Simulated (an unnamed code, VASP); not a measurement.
**Two plane-wave programs on Al36C**

```xyz
37
Lattice="0.0000 6.0584 6.0584 6.0584 0.0000 6.0584 8.0779 8.0779 0.0000" Properties=species:S:1:pos:R:3 pbc="T T T"
Al   -0.0323    0.0082   -0.0443
Al    2.0345    1.9230   -0.0385
Al    4.0939    4.0621   -0.0140
Al    6.0460    6.1043    0.0133
Al    1.9932    0.0025    2.0033
Al    4.0279    2.0632    1.9920
Al    6.0523    4.1058    2.0562
Al    8.0497    6.0733    2.0362
Al    4.0087    0.0128    4.0173
Al    6.0541    1.9958    3.9653
Al    8.1458    3.9747    3.9917
Al   10.1319    6.0748    3.9942
Al   -0.0198    1.9702    2.0234
Al    1.9335    4.1012    1.8617
Al    4.0753    6.0714    2.0572
Al    6.0538    8.0456    2.0425
Al    2.0088    2.0635    3.9934
Al    3.9970    4.0501    3.9951
Al    6.1562    5.9721    4.2450
Al    8.0757    8.0872    4.0415
Al    3.9468    1.9722    6.0585
Al    5.9372    3.6841    5.9865
Al    8.3538    6.1962    6.0254
Al   10.1229    8.1587    6.0463
Al   -0.0198    4.0681    4.0038
Al    2.0015    6.0478    4.0069
Al    4.0919    8.0156    4.0657
Al    6.0604   10.1189    4.0373
Al    1.9755    4.0696    6.0340
Al    4.0523    6.0111    6.0820
Al    6.0911    8.1829    6.0874
Al    8.0668   10.1718    6.0545
Al    4.0026    4.0121    8.0650
Al    6.0073    6.1134    8.1455
Al    8.0948    8.1486    8.0630
Al   10.0859   10.1111    8.0647
C     6.5932    5.4509    6.3658
```

Alike in both runs: task single point; functional PBE; k mesh 4 × 4 × 3; occupations methfessel-paxton of order 1, width 0.1 eV; no spin polarisation.

```csv
,VASP,unnamed code
version,VASP 6.6.1,unnamed code
potentials or method,"VASP PAW PBE potentials, release 64 (Al, C)",plane-wave PAW DFT
plane-wave cutoff (eV),520,420
valence electrons in the cell,112,112
```

|  | VASP | unnamed code | unnamed code less VASP |
| --- | --- | --- | --- |
| rms of the force components (eV/Å) | 0.071 | 0.071 | -0.0002 |

Atom by atom the forces differ by 0.002 eV/Å (rms over components).

How long it took:

- unnamed code: 17 s of wall time on 8 threads of an Intel Xeon at 2.7 GHz, started by `dft run input.yaml --threads 8 --pin off --max-ram 19783MiB --backend cpu --events-out ev --progress --plain --runs-dir out`.

Each time is that of a single run on a shared host, so it is rough. A run may also have computed things that aren't shown. The unnamed code was a development build.
